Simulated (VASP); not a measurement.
Here is a VASP 6.6.1 calculation.

Contents of INCAR:

```
SYSTEM = SiGe
ALGO = Normal ; DIPOL = 0.5 0.5 0.500
EDIFF = 1E-6 ; ENCUT = 410
GGA = CA ; GGA_COMPAT = .False.
IDIPOL = 3 ; ISIF = 2
ISMEAR = 0 ; LASPH = .True.
LCHARG = .True. ; LDIPOL = .True.
LELF = .True. ; LREAL = .False.
LVACPOTAV = .True. ; LVHAR = .True.
LWAVE = .False. ; NBANDS = 16
NELM = 120 ; NELMDL = -8
PREC = Accurate ; SIGMA = 0.1
```

KPOINTS

```
k-points
0
Gamma
  12 12 1
  0 0 0
```

Contents of POSCAR:

```
SiGe
1.0
    3.9800000000      0.0000000000      0.0000000000
   -1.9900000000      3.4467811071      0.0000000000
    0.0000000000      0.0000000000     28.0000000000
Si Ge
1 1
Direct
    0.3333333333      0.6666666667      0.5153035714
    0.6666666667      0.3333333333      0.4846964286
```

Potentials or basis: VASP PAW LDA potentials, release 64 (Si, Ge_d).

The run is started by

```console
$ cat potpaw_LDA.64/Si/POTCAR potpaw_LDA.64/Ge_d/POTCAR > POTCAR
$ mpirun -np 1 vasp_std > vasp.out
```

(1) Estimate the work function of the lower face.

(2) Predict the work function of the upper face.

(3) What does it give for the largest force?

(4) Estimate the band gap on the k mesh.

Results:

(1) 4.76 eV.

(2) 4.79 eV.

(3) 1.370 eV/Å.

(4) zero (bands 9 and 10 overlap by 0.01 eV).

Time and hardware: the LDA single point behind this (2 atoms in its input) took 2.5 min of wall time on one MPI rank of Intel Xeon 8481C. The host was shared with other jobs.
